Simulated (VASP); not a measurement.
Wanted: the native input for a VASP 6.6.1 run.

| Property | Result |
| --- | --- |
| Task | relaxation of cell and atoms |
| Functional | r2SCAN |
| Potentials or basis | VASP PAW PBE potentials, release 64 (Zn, S) |
| Cutoff | 600 eV |
| k mesh | 8 × 8 × 8 |
| Occupations | gaussian, width 0.01 eV |
| Spin | no spin polarisation |
| Target pressure | 4 GPa |
| Dipole correction | no |
| Further INCAR settings | ALGO = Normal; EDIFF = 1e-06; IBRION = 2; EDIFFG = -0.002; NSW = 100; ISIF = 3 |

ZnS:

```
CELL_PARAMETERS angstrom
0.00000 2.69452 2.69452
2.69452 0.00000 2.69452
2.69452 2.69452 0.00000
ATOMIC_POSITIONS crystal
Zn 0.75000 0.75000 0.75000
S 0.00000 0.00000 0.00000
```

These files were run (other wordings do the same):

POSCAR

```
ZnS
1.0
    0.0000000000      2.6945166844      2.6945166844
    2.6945166844      0.0000000000      2.6945166844
    2.6945166844      2.6945166844      0.0000000000
Zn S
1 1
Direct
    0.7500000000      0.7500000000      0.7500000000
    0.0000000000      0.0000000000      0.0000000000
```

INCAR.step1

```
SYSTEM = ZnS
ALGO = Normal
EDIFF = 1E-4
ENCUT = 600
GGA = PE
ISMEAR = 0
LASPH = .TRUE.
LCHARG = .FALSE.
LREAL = .FALSE.
LWAVE = .TRUE.
NELM = 60
PREC = Accurate
SIGMA = 0.01
```

INCAR.step2

```
SYSTEM = ZnS
ALGO = Normal
EDIFF = 1E-6
EDIFFG = -0.002
ENCUT = 600
IBRION = 2
ISIF = 3
ISMEAR = 0
ISTART = 1
LASPH = .TRUE.
LCHARG = .FALSE.
LMIXTAU = .TRUE.
LREAL = .FALSE.
LWAVE = .FALSE.
METAGGA = R2SCAN
NELM = 60
NSW = 100
PREC = Accurate
PSTRESS = 40.0
SIGMA = 0.01
```

KPOINTS

```
k-points
0
G
  8 8 8
  0 0 0
```

Potentials or basis: VASP PAW PBE potentials, release 64 (Zn, S).

Run with:

```console
$ cat potpaw_PBE.64/Zn/POTCAR potpaw_PBE.64/S/POTCAR > POTCAR
$ cp INCAR.step1 INCAR
$ mpirun -np 1 vasp_std > vasp.out
$ cp INCAR.step2 INCAR
$ mpirun -np 1 vasp_std > vasp.out
```

It gave:

```
Relaxed volume                                             : 18.69 Å³/atom
Relaxed cell                                               : a = 3.753 Å, b = 3.753 Å, c = 3.753 Å, α = 60.00°, β = 60.00°, γ = 60.00°
Space group after relaxing (to 0.1 Å)                      : F-43m (No. 216)
Energy change on relaxing (the run minimises the enthalpy) : +9.9 meV/atom
Ionic steps                                                : 13
Pressure after relaxing                                    : 4.0 GPa
Band gap on the k mesh                                     : 2.93 eV
```

Caveat: the cell is relaxed towards a set pressure, so the run minimises the enthalpy, not the energy; the PAW data sets were made with another functional, which shifts forces and pressure a little.

Wall time 6.6 min on 1 thread of Intel(R) Xeon(R) Platinum 8259CL CPU @ 2.50GHz (Skylake/Cascade Lake), with other jobs on the host, peak memory 0.19 GiB.
